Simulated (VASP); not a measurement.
## W: electric field gradients with LDA

W:

```
CELL_PARAMETERS angstrom
0.00000 2.07060 2.03000
2.07060 0.00000 2.03000
2.07060 2.07060 0.00000
ATOMIC_POSITIONS crystal
W 0.00000 0.00000 0.00000
```

This cell differs from its parent crystal: equal xx and yy strain of +2 %.

```yaml
Program: VASP 6.6.1
Task: electric field gradients
Functional: LDA
Potentials_or_basis: VASP PAW LDA potentials, release 64 (W_sv)
Cutoff: 400 eV
k_mesh: 14 × 14 × 14
Occupations: fermi-dirac, width 0.05 eV
Spin: no spin polarisation
Dipole_correction: no
Further_INCAR_settings: ALGO = Normal; EDIFF = 1e-08; NBANDS = 13
```

```json
{"Pressure": "-25.3 GPa", "Band gap on the k mesh": "zero (bands 7 and 8 overlap by 3.63 eV)", "Largest electric field gradient by atom": "W +9.5 V/Å²"}
```

Stress tensor (GPa, compression positive):
```
-23.34   0.00   0.00
  0.00 -23.34   0.00
  0.00   0.00 -29.09
```

Levels at points of the mesh, in eV from the Fermi level:
```tsv
k point	band 4	band 5	band 6	band 7	band 8	band 9	band 10	band 11
(0.00, 0.00, 0.00)	-37.27	-8.59	-0.59	-0.59	-0.35	2.14	2.49	12.81
(0.50, 0.00, 0.00)	-37.39	-5.26	-0.86	-0.58	0.64	4.52	4.69	9.44
(0.50, 0.50, 0.00)	-37.65	-5.06	-4.19	3.14	4.53	5.30	5.30	11.13
(0.50, 0.00, 0.50)	-37.60	-5.08	-4.13	2.77	4.55	5.14	5.42	11.29
```

Electric field gradients, principal values (V/Å²):
```csv
atom,least,middle,greatest (by size)
1 W,-4.768,-4.769,9.536
```

Wall time 39 s on 1 thread of Intel Xeon 8481C, with other jobs on the host, peak memory 0.15 GiB.

Caveat: the cell differs from its parent crystal (equal xx and yy strain of +2 %); the stress differs along the axes, from -29 to -23 GPa; without QUAD_EFG the Cq values of the log hold for a quadrupole moment of 1 mb, not for the nuclei; spin-orbit coupling is left out, which moves the levels of the heavy elements.
